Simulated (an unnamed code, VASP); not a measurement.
# PbS2: VASP beside the unnamed code

```xyz
3
Lattice="1.9156 1.1060 5.4057 -1.9156 1.1060 5.4057 0.0000 -2.2120 5.4057" Properties=species:S:1:pos:R:3 pbc="T T T"
Pb    0.0000    0.0000   -0.0201
S     0.0000    0.0000    7.0999
S     0.0000    0.0000    3.7315
```

Alike in both runs: task single point; functional PBE; k mesh 6 × 6 × 6; no spin polarisation.

|  | VASP | unnamed code |
| --- | --- | --- |
| version | VASP 6.6.1 | unnamed code |
| potentials or method | VASP PAW PBE potentials, release 64 (Pb_d, S) | plane waves |
| plane-wave cutoff (eV) | 500 | 420 |
| occupations | methfessel-paxton of order 1, width 0.5 eV | cold, width 0.5 eV |
| valence electrons in the cell | 26 | 26 |

The unnamed code gave:

```
pressure (GPa)                                                : 2.5
traceless stress, the component that is largest in VASP (GPa) : -0.53
rms of the force components (eV/Å)                            : 0.082
```

Estimate VASP's values.

pressure (GPa): 2.4; traceless stress, the component that is largest in VASP (GPa): -0.39; rms of the force components (eV/Å): 0.090.

Atom by atom the forces differ by 0.008 eV/Å (rms over components).

Spin-orbit coupling is off throughout.

Run times:

|  | VASP | unnamed code |
| --- | --- | --- |
| wall time | not given | 1.3 s |
| run on | 1 core | 4 threads |
| processor | AMD EPYC 7R43 (Zen 3) | not recorded |
| launch command | `mpirun -np 1 vasp_std > vasp.out` | `dft run input.yaml --threads 4 --pin off --max-ram 3686MiB --backend cpu --events-out ev --progress --plain --runs-dir out` |

Each time is that of a single run on a host shared with other jobs, which can slow it. A run may also have computed things that aren't shown. The unnamed code was a development build.
